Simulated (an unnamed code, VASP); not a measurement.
## SnCl4 in VASP and in the unnamed code

```
Sn Cl
1.0
    14.20770    0.00000    0.00000
     0.00000   14.70770    0.00000
     0.00000    0.00000   15.20770
Sn Cl
1 4
Direct
  0.50265 0.50433 0.50078
  0.53654 0.36810 0.57034
  0.62340 0.60697 0.52574
  0.36311 0.56276 0.55569
  0.48725 0.47970 0.35099
```

Alike in both runs: task single point; functional RPBE; k mesh 1 × 1 × 1; occupations gaussian, width 0.005 eV; no spin polarisation.

|  | VASP | unnamed code |
| --- | --- | --- |
| version | VASP 6.6.1 | unnamed code |
| potentials or method | VASP PAW PBE potentials, release 64 (Sn_d, Cl) | scalar-relativistic, plane waves, PAW |
| plane-wave cutoff (eV) | 400 | 420 |
| valence electrons in the cell | 42 | 42 |

|  | VASP | unnamed code | unnamed code less VASP |
| --- | --- | --- | --- |
| rms of the force components (eV/Å) | 0.104 | 0.121 | +0.0169 |

VASP's potentials were made for PBE, not for RPBE. Atom by atom the forces differ by 0.017 eV/Å (rms over components).

Cost of the runs:

|  | VASP | unnamed code |
| --- | --- | --- |
| wall time | not given | 17 s |
| run on | 1 core | 2 threads |
| processor | Intel Xeon 8481C | AMD EPYC 7R13 (Zen 3) |
| GPUs | none | 1 NVIDIA H100 GPU |
| launch command | `mpirun -np 1 vasp_gam > vasp.out` | not recorded |

Each run was timed once on a host shared with other jobs, which can slow it. A run may also have computed things that aren't shown. The unnamed code was a development build.
